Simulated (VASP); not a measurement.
A run of VASP 6.6.1:

The input POSCAR:

```
BPWS2
1.0
    3.1860458675      0.0000000000      0.0000000000
   -1.5930229338      2.7591966589      0.0000000000
    0.0000000000      0.0000000000     21.3400000000
S W B P
2 1 1 1
Direct
    0.6666666667      0.3333333333      0.3488088758
    0.6666666667      0.3333333333      0.4948197224
    0.3333333333      0.6666666667      0.4217877355
    0.0000000000      0.0000000000      0.6534401915
    0.3333333333      0.6666666667      0.6533084233
```

INCAR.step1

```
SYSTEM = BPWS2
  PREC = Accurate
  ENCUT = 460
  ISMEAR = 0
  SIGMA = 0.04
  LREAL = .False.
  LASPH = .True.
  NELM = 120
  LDIPOL = .True.
  IDIPOL = 3
  DIPOL = 0.5 0.5 0.514
  NBANDS = 25
  GGA = PE
  ALGO = Normal
  EDIFF = 1E-5
  LWAVE = .True.
  LCHARG = .False.
  GGA_COMPAT = .False.
  NELMDL = -8
```

Contents of INCAR.step2:

```
SYSTEM = BPWS2
  PREC = Accurate
  ENCUT = 460
  EDIFF = 1E-6
  ISMEAR = 0
  SIGMA = 0.04
  LREAL = .False.
  LASPH = .True.
  NELM = 120
  ALGO = Normal
  ISIF = 2
  LWAVE = .False.
  LCHARG = .False.
  LDIPOL = .True.
  IDIPOL = 3
  DIPOL = 0.5 0.5 0.514
  METAGGA = R2SCAN
  LMIXTAU = .True.
  LUSE_VDW = .True.
  IVDW_NL = 2
  BPARAM = 11.95
  CPARAM = 0.0093
  NBANDS = 25
  ISTART = 1
  GGA_COMPAT = .False.
```

Contents of KPOINTS:

```
regular mesh
0
Gamma
  12 12 1
  0 0 0
```

Potentials or basis: VASP PAW PBE potentials, release 64 (S, W_sv, B, P).

Launch:

```sh
$ cat potpaw_PBE.64/S/POTCAR potpaw_PBE.64/W_sv/POTCAR potpaw_PBE.64/B/POTCAR potpaw_PBE.64/P/POTCAR > POTCAR
$ cp INCAR.step1 INCAR
$ mpirun -np 1 vasp_std > vasp.out
$ cp INCAR.step2 INCAR
$ mpirun -np 1 vasp_std > vasp.out
```

Hardware: 1 thread of Intel(R) Xeon(R) 6975P-C (Granite Rapids), on a shared host.

Q: How long does it take, and how much memory?

A: Wall time 4.9 min on 1 thread of Intel(R) Xeon(R) 6975P-C (Granite Rapids), with other jobs on the host, peak memory 0.66 GiB. Counts: k points 19.
